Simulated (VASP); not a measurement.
# Ta (P6_3/mmc) in VASP: further runs

Runs on Ta. Level: r2SCAN. Tasks: single point.

Everything below comes from runs of VASP 6.6.1. Logs are shortened: lines on timing, memory, paths and dates and some standing lists are left out, and cuts for length are marked.

### 1 The cell of the first run

The structure is hexagonal, space group P6_3/mmc (No. 194). Conventional cell: a = 2.900 Å, b = 2.900 Å, c = 5.166 Å, α = 90.00°, β = 90.00°, γ = 120.00°. Within 3.8 Å of Ta (site symmetry -6m2) lie 12 Ta at 2.90 to 3.08 Å.

This isn't the form of Ta at room conditions, which is bcc.

### 2 Single point, r2SCAN

The input, POSCAR:

```
Ta
1.0
    2.9003720726      0.0000000000      0.0000000000
   -1.4501860363      2.5117958953      0.0000000000
    0.0000000000      0.0000000000      5.1662740000
Ta
2
Direct
    0.6666666667      0.3333333333      0.7500000000
    0.3333333333      0.6666666667      0.2500000000
```

The input, INCAR.step1:

```
SYSTEM = Ta
ALGO     = Normal         ! electronic algorithm
EDIFF    = 1E-4           ! SCF threshold, eV
ENCUT    = 520            ! plane-wave cutoff, eV
GGA      = PE             ! functional
ISMEAR   = 0              ! smearing method
LASPH    = .True.         ! aspherical terms in the spheres
LCHARG   = .False.        ! write CHGCAR
LREAL    = .False.        ! projectors in reciprocal space
LWAVE    = .True.         ! write WAVECAR
NBANDS   = 18             ! bands
NELM     = 100            ! most SCF steps
PREC     = Accurate       ! precision mode
SIGMA    = 0.15           ! smearing width, eV
```

The input, INCAR.step2:

```
SYSTEM = Ta
ALGO     = Normal         ! electronic algorithm
EDIFF    = 1E-7           ! SCF threshold, eV
ENCUT    = 520            ! plane-wave cutoff, eV
ISIF     = 2              ! what is computed and relaxed
ISMEAR   = 0              ! smearing method
ISTART   = 1            
LASPH    = .True.         ! aspherical terms in the spheres
LCHARG   = .False.        ! write CHGCAR
LMIXTAU  = .True.       
LREAL    = .False.        ! projectors in reciprocal space
LWAVE    = .False.        ! write WAVECAR
METAGGA  = R2SCAN         ! meta-GGA
NBANDS   = 18             ! bands
NELM     = 100            ! most SCF steps
PREC     = Accurate       ! precision mode
SIGMA    = 0.15           ! smearing width, eV
```

The input, KPOINTS:

```
k-points
0
Gamma
  18 18 10
  0 0 0
```

Potentials or basis: VASP PAW PBE potentials, release 64 (Ta_pv).

Run with:

```sh
cat potpaw_PBE.64/Ta_pv/POTCAR > POTCAR
cp INCAR.step1 INCAR
mpirun -np 1 vasp_std > vasp.out
cp INCAR.step2 INCAR
mpirun -np 1 vasp_std > vasp.out
```

OUTCAR:

```text
SYSTEM = Ta
   EDIFF = 1E-7
   ENCUT = 520
   ISIF = 2
   ISMEAR = 0
   ISTART = 1
   LASPH = .True.
   LREAL = .False.
   METAGGA = R2SCAN
   NELM = 100
   PREC = Accurate

 ion  position               nearest neighbor table
   1  0.667  0.333  0.750-   2 3.08   2 3.08   2 3.08   2 3.08   2 3.08   2 3.08
   2  0.333  0.667  0.250-   1 3.08   1 3.08   1 3.08   1 3.08   1 3.08   1 3.08

  LATTYP: Found a hexagonal cell.
 ALAT       =     2.9003720726
 C/A-ratio  =     1.7812452577

  Lattice vectors:

 A1 = (   2.9003720726,   0.0000000000,   0.0000000000)
 A2 = (  -1.4501860363,   2.5117958953,   0.0000000000)
 A3 = (   0.0000000000,   0.0000000000,   5.1662740000)

Analysis of symmetry for initial positions (statically):
=====================================================================
 Subroutine PRICEL returns:
 Original cell was already a primitive cell.

 Routine SETGRP: Setting up the symmetry group for a
 hexagonal supercell.

 Subroutine GETGRP returns: Found 24 space group operations
 (whereof 12 operations were pure point group operations)
 out of a pool of 24 trial point group operations.

The static configuration has the point symmetry D_3d.
 The point group associated with its full space group is D_6h.

Analysis of symmetry for dynamics (positions and initial velocities):
=====================================================================
 Subroutine PRICEL returns:
 Original cell was already a primitive cell.

 Routine SETGRP: Setting up the symmetry group for a
 hexagonal supercell.

 Subroutine GETGRP returns: Found 24 space group operations
 (whereof 12 operations were pure point group operations)
 out of a pool of 24 trial point group operations.

The dynamic configuration has the point symmetry D_3d.
 The point group associated with its full space group is D_6h.

 Subroutine INISYM returns: Found 24 space group operations
 (whereof 12 operations are pure point group operations),
 and found     1 'primitive' translations

----------------------------------------------------------------------------------------

                                     Primitive cell

  volume of cell :      37.6370

  direct lattice vectors                    reciprocal lattice vectors
     2.900372073  0.000000000  0.000000000     0.344783350  0.199060760  0.000000000
    -1.450186036  2.511795895  0.000000000     0.000000000  0.398121520  0.000000000
     0.000000000  0.000000000  5.166274000     0.000000000  0.000000000  0.193563098

  length of vectors
     2.900372073  2.900372073  5.166274000     0.398121520  0.398121520  0.193563098

  position of ions in fractional coordinates (direct lattice)
     0.666666667  0.333333333  0.750000000
     0.333333333  0.666666667  0.250000000

  ion indices of the primitive-cell ions
   primitive index   ion index
                 1           1
                 2           2

----------------------------------------------------------------------------------------

 KPOINTS: k-points

Automatic generation of k-mesh.
 Grid dimensions read from file:
 generate k-points for:   18   18   10

 Generating k-lattice:

  Cartesian coordinates                     Fractional coordinates (reciprocal lattice)
     0.019154631  0.011058931  0.000000000     0.055555556  0.000000000  0.000000000
     0.000000000  0.022117862  0.000000000     0.000000000  0.055555556  0.000000000
     0.000000000  0.000000000  0.019356310     0.000000000  0.000000000  0.100000000

  Length of vectors
     0.022117862  0.022117862  0.019356310

  Shift w.r.t. Gamma in fractional coordinates (k-lattice)
     0.000000000  0.000000000  0.000000000

 Subroutine IBZKPT returns following result:
 ===========================================

 Found    222 irreducible k-points:

 Following reciprocal coordinates:
            Coordinates               Weight
  0.000000  0.000000  0.000000      1.000000
  0.055556  0.000000  0.000000      6.000000
  0.111111  0.000000  0.000000      6.000000
  0.166667  0.000000  0.000000      6.000000
  0.222222  0.000000  0.000000      6.000000
  0.277778  0.000000  0.000000      6.000000
[... 16 lines left out ...]
  0.333333  0.111111  0.000000     12.000000
  0.388889  0.111111  0.000000     12.000000
 [... further k-points ...]
   k-points           NKPTS =    222   k-points in BZ     NKDIM =    222   number of bands    NBANDS=     18
   number of dos      NEDOS =    301   number of ions     NIONS =      2
   total plane-waves  NPLWV =  23040
   dimension x,y,z NGX =    24 NGY =   24 NGZ =   40
   dimension x,y,z NGXF=    48 NGYF=   48 NGZF=   80
   ions per type =               2
   NGX,Y,Z   is equivalent  to a cutoff of  13.76, 13.76, 12.87 a.u.
   NGXF,Y,Z  is equivalent  to a cutoff of  27.51, 27.51, 25.74 a.u.
 SYSTEM =  Ta
   PREC   = accura    normal or accurate (medium, high low for compatibility)
   ISTART =      1    job   : 0-new  1-cont  2-samecut
   ICHARG =      0    charge: 1-file 2-atom 10-const
   ISPIN  =      1    spin polarized calculation?
   LNONCOLLINEAR =      F non collinear calculations
   LSORBIT =      F    spin-orbit coupling
   LASPH  =      T    aspherical Exc in radial PAW
   ENCUT  =  520.0 eV  38.22 Ry    6.18 a.u.   5.39  5.39  9.61*2*pi/ulx,y,z
   NELM   =    100;   NELMIN=  2; NELMDL=  0     # of ELM steps
   EDIFF  = 0.1E-06   stopping-criterion for ELM
   LREAL  =      F    real-space projection
   EDIFFG = 0.1E-05   stopping-criterion for IOM
   NSW    =      0    number of steps for IOM
   IBRION =     -1    ionic relax: 0-MD 1-quasi-New 2-CG
   NFREE  =      0    steps in history (QN), initial steepest desc. (CG)
   ISIF   =      2    stress and relaxation
   ISYM   =      2    0-nonsym 1-usesym 2-fastsym
   POTIM  = 0.5000    time-step for ionic-motion
   TEBEG  =    0.0;   TEEND  =   0.0 temperature during run
   PSTRESS=    0.0 pullay stress
   NELECT =      22.0000    total number of electrons
   NUPDOWN=      -1.0000    fix difference up-down
   EMIN   =  10.00;   EMAX   =-10.00  energy-range for DOS
   EFERMI =   0.00;   METHOD = LEGACY
   ISMEAR =     0;   SIGMA  =   0.15  broadening in eV -4-tet -1-fermi 0-gaus
   EFERMI_NEDOS =   21; number of points for ismear=-14 and -15
   IALGO  =     38    algorithm
   IMIX   =      4    mixing-type and parameters
     AMIX     =   0.40;   BMIX     =  1.00
     AMIX_MAG =   1.60;   BMIX_MAG =  1.00
  volume/ion in A,a.u.               =      18.82       126.99
  Fermi-wavevector in a.u.,A,eV,Ry     =   1.368812  2.586680 25.492516  1.873647
  Thomas-Fermi vector in A             =   2.494743
   LORBIT       =      0    0 simple, 1 ext, 2 COOP (PROOUT), +10 PAW based schemes
   METAGGA = R2SCAN    functional components
   LHFCALC =     F    Hartree Fock is set to
   AEXX    =    0.0000 exact exchange contribution
   IVDW    =     0    specifies the selected vdW correction
   LEPSILON=     F    determine dielectric tensor
   LRPA    =     F    only Hartree local field effects (RPA)
 non-spin polarized calculation
 Gauss-broadening in eV      SIGMA  =   0.15
  energy-cutoff  :      520.00
  volume of cell :       37.64
 maximum number of plane-waves:      1039
 NGX is ok and might be reduce to    24

 number of electron      22.0000003 magnetization

 Free energy of the ion-electron system (eV)
  ---------------------------------------------------
  ext. energy  EPLUGINS =         0.00000000
  ---------------------------------------------------
  free energy    TOTEN  =       -96.56403449 eV

  energy without entropy =      -96.53614176  energy(sigma->0) =      -96.55008812

 E-fermi :   5.4383     XC(G=0): -13.4986

 val. band max:        5.4349603319   @ k =   0.2778   0.1111   0.4000
 cond. band min:       5.4425086552   @ k =   0.2222   0.2222   0.1000
 fundamental gap:      0.0075483232
 Fermi energy:         5.4383235630

 k-point     1 :       0.0000    0.0000    0.0000
  band No.  band energies     occupation
      1     -30.3489      2.00000
      2     -29.4944      2.00000
      3     -29.3774      2.00000
      4     -29.3774      2.00000
      5     -29.2929      2.00000
      6     -29.2929      2.00000
[... 10 lines left out ...]
     17      10.9127      0.00000
     18      10.9127      0.00000

 k-point     2 :       0.0556    0.0000    0.0000
  band No.  band energies     occupation
      1     -30.3385      2.00000
      2     -29.4956      2.00000
      3     -29.4112      2.00000
      4     -29.3865      2.00000
      5     -29.3277      2.00000
      6     -29.2991      2.00000
[... 10 lines left out ...]
     17      10.9657      0.00000
     18      11.1714      0.00000

 k-point     3 :       0.1111    0.0000    0.0000
  band No.  band energies     occupation
      1     -30.3080      2.00000
      2     -29.5083      2.00000
      3     -29.4993      2.00000
      4     -29.4263      2.00000
      5     -29.4125      2.00000
      6     -29.3169      2.00000
[... 10 lines left out ...]
     17      11.0848      0.00000
     18      11.7984      0.00000

 k-point     4 :       0.1667    0.0000    0.0000
  band No.  band energies     occupation
      1     -30.2597      2.00000
      2     -29.6558      2.00000
      3     -29.5736      2.00000
      4     -29.5064      2.00000
      5     -29.4514      2.00000
      6     -29.3447      2.00000
[... 375 lines left out ...]
      4     -29.6462      2.00000
      5     -29.5680      2.00000
      6     -29.5221      2.00000
[... 10 lines left out ...]
     17      11.0865      0.00000
     18      13.9489      0.00000

 k-point    23 :       0.3333    0.1111    0.0000
  band No.  band energies     occupation
      1     -30.3067      2.00000
      2     -30.2054      2.00000
      3     -29.9582      2.00000
      4     -29.6953      2.00000
      5     -29.5983      2.00000
      6     -29.5583      2.00000
[... 10 lines left out ...]
     17      12.1548      0.00000
     18      14.4077      0.00000

 k-point    24 :       0.3889    0.1111    0.0000
  band No.  band energies     occupation
      1     -30.3870      2.00000
      2     -30.2740      2.00000
      3     -29.9029      2.00000
      4     -29.7270      2.00000
      5     -29.6276      2.00000
      6     -29.5818      2.00000
[... 10 lines left out ...]
     17      13.0309      0.00000
     18      14.7472      0.00000

 [... further k-points ...]
[... 5 lines left out ...]
  --------------------------------------------------------------------------------------
  -------------------------------------------------------------------------------------
  Total       -0.6149570     -0.6149570     -0.7672449      0.0000000     -0.0000000     -0.0000000
  in kB      -26.1782053    -26.1782053    -32.6609729      0.0000000     -0.0000000     -0.0000000
  external PRESSURE =     -28.3391279 kB  Pullay stress =       0.0000000 kB

 VOLUME and BASIS-vectors are now :
 -----------------------------------------------------------------------------
  energy-cutoff  :      520.00
  volume of cell :       37.64
      direct lattice vectors                 reciprocal lattice vectors
     2.900372073  0.000000000  0.000000000     0.344783350  0.199060760  0.000000000
    -1.450186036  2.511795895  0.000000000     0.000000000  0.398121520  0.000000000
     0.000000000  0.000000000  5.166274000     0.000000000  0.000000000  0.193563098

 POSITION                                       TOTAL-FORCE (eV/Angst)
 -----------------------------------------------------------------------------------
      1.45019      0.83727      3.87471        -0.000000     -0.000000      0.000000
     -0.00000      1.67453      1.29157         0.000000      0.000000      0.000000
 -----------------------------------------------------------------------------------
    total drift:                               -0.000000      0.000000     -0.000000

  FREE ENERGIE OF THE ION-ELECTRON SYSTEM (eV)
  ---------------------------------------------------
  free  energy   TOTEN  =       -96.5640344865 eV

  energy  without entropy=      -96.5361417615  energy(sigma->0) =      -96.55008812
```

Wall time 3 min (1 thread of Intel Xeon 6975P-C (Granite Rapids), shared host); peak memory 0.26 GiB.

Results:

```
Free energy            : -96.5640 eV
Pressure               : -2.8 GPa
Band gap on the k mesh : zero (bands 11 and 12 overlap by 2.18 eV)
```

Stress tensor (GPa, compression positive):
```
-2.62  0.00  0.00
 0.00 -2.62  0.00
 0.00  0.00 -3.27
```

Levels at points of the mesh, in eV from the Fermi level:
| k point | band 7 | band 8 | band 9 | band 10 | band 11 | band 12 | band 13 | band 14 | band 15 | band 16 |
| --- | --- | --- | --- | --- | --- | --- | --- | --- | --- | --- |
| (0.00, 0.00, 0.00) | -8.61 | -5.15 | -0.58 | -0.36 | 0.70 | 0.70 | 1.29 | 1.29 | 3.26 | 3.26 |
| (0.50, 0.00, 0.00) | -4.22 | -4.01 | -3.44 | -0.63 | -0.33 | 0.51 | 1.07 | 5.88 | 6.69 | 6.98 |
| (0.00, 0.00, 0.50) | -6.70 | -6.70 | -1.29 | -1.29 | 0.76 | 0.76 | 0.76 | 0.76 | 4.73 | 4.73 |
| (0.50, 0.00, 0.50) | -4.49 | -4.49 | -2.37 | -2.37 | 1.40 | 1.40 | 2.86 | 2.86 | 5.76 | 5.76 |

Caveat: the PAW data sets were made with another functional, which shifts forces and pressure a little; spin-orbit coupling is left out, which moves the levels of the heavy elements.

### 3 Single point, r2SCAN

POSCAR is that of step 2.

The input, INCAR.step1:

```
PREC     = Accurate       # precision mode
ENCUT    = 520            # plane-wave cutoff, eV
ISMEAR   = 0              # smearing method
SIGMA    = 0.15           # smearing width, eV
LREAL    = F              # projectors in reciprocal space
LASPH    = T              # aspherical terms in the spheres
NELM     = 100            # most SCF steps
NBANDS   = 18             # bands
GGA      = PE             # functional
ALGO     = Normal         # electronic algorithm
EDIFF    = 1E-4           # SCF threshold, eV
LWAVE    = T              # write WAVECAR
LCHARG   = F              # write CHGCAR
```

The input, INCAR.step2:

```
PREC     = Accurate       # precision mode
ENCUT    = 520            # plane-wave cutoff, eV
EDIFF    = 1E-6           # SCF threshold, eV
ISMEAR   = 0              # smearing method
SIGMA    = 0.15           # smearing width, eV
LREAL    = F              # projectors in reciprocal space
LASPH    = T              # aspherical terms in the spheres
NELM     = 100            # most SCF steps
ALGO     = Normal         # electronic algorithm
ISIF     = 2              # what is computed and relaxed
LWAVE    = F              # write WAVECAR
LCHARG   = F              # write CHGCAR
METAGGA  = R2SCAN         # meta-GGA
LMIXTAU  = T            
NBANDS   = 18             # bands
ISTART   = 1
```

The input, KPOINTS:

```
regular mesh
0
Gamma
  24 24 10
```

Potentials or basis: VASP PAW PBE potentials, release 64 (Ta_pv).

Run with:

```sh
cat potpaw_PBE.64/Ta_pv/POTCAR > POTCAR
cp INCAR.step1 INCAR
mpirun -np 1 vasp_std > vasp.out
cp INCAR.step2 INCAR
mpirun -np 1 vasp_std > vasp.out
```

Wall time 4.6 min (1 thread of Intel Xeon 6975P-C (Granite Rapids), shared host); peak memory 0.33 GiB.

The run converged. Its results:

| Quantity | Value |
| --- | --- |
| Free energy | -96.5642 eV |
| Pressure | -2.8 GPa |
| Band gap on the k mesh | zero (bands 11 and 12 overlap by 2.18 eV) |

Stress tensor (GPa, compression positive):
```
-2.53  0.00  0.00
 0.00 -2.53  0.00
 0.00  0.00 -3.34
```

Levels at points of the mesh, in eV from the Fermi level:
| k point | band 8 | band 9 | band 10 | band 11 | band 12 | band 13 | band 14 | band 15 |
| --- | --- | --- | --- | --- | --- | --- | --- | --- |
| (0.00, 0.00, 0.00) | -5.14 | -0.58 | -0.35 | 0.70 | 0.70 | 1.29 | 1.29 | 3.26 |
| (0.50, 0.00, 0.00) | -4.01 | -3.43 | -0.62 | -0.33 | 0.52 | 1.07 | 5.88 | 6.69 |
| (0.00, 0.00, 0.50) | -6.70 | -1.28 | -1.28 | 0.76 | 0.76 | 0.76 | 0.76 | 4.73 |
| (0.50, 0.00, 0.50) | -4.49 | -2.37 | -2.37 | 1.40 | 1.40 | 2.86 | 2.86 | 5.76 |

Caveat: the PAW data sets were made with another functional, which shifts forces and pressure a little; spin-orbit coupling is left out, which moves the levels of the heavy elements.
